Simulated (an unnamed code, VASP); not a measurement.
# One calculation of B, two programs

```
B
1.0
    -4.40953    4.58087    0.75758
     4.58087   -4.40953    0.75758
     1.96196    1.96196   -0.44376
B
2
Direct
  0.08899 0.91101 0.00000
  0.66101 0.33899 0.50000
```

Alike in both runs: task single point; functional BLYP; k mesh 22 × 22 × 12; occupations fermi-dirac, width 0.1 eV; no spin polarisation.

|  | VASP | unnamed code |
| --- | --- | --- |
| version | VASP 6.6.1 | unnamed code |
| potentials or method | VASP PAW PBE potentials, release 64 (B) | plane waves (420 eV) with PAW, scalar-relativistic |
| plane-wave cutoff (eV) | 520 | 420 |
| valence electrons in the cell | 6 | 6 |

|  | VASP | unnamed code | unnamed code less VASP |
| --- | --- | --- | --- |
| pressure (GPa) | 15.3 | 15.4 | +0.12 |
| traceless stress, the component that is largest in VASP (GPa) | 17.26 | 17.66 | +0.408 |

VASP's potentials were made for PBE, not for BLYP. The unnamed code's warnings: structure snapped to symmetry.

How long it took:

|  | VASP | unnamed code |
| --- | --- | --- |
| wall time | not given | 11 s |
| run on | 1 core | 2 threads |
| processor | Intel Xeon 8259CL | Arm Neoverse V1 |
| launch command | `mpirun -np 1 vasp_std > vasp.out` | not recorded |

Each time is that of a single run on a shared host, so it is rough. A time includes anything else that the run computed. The unnamed code was a development build.
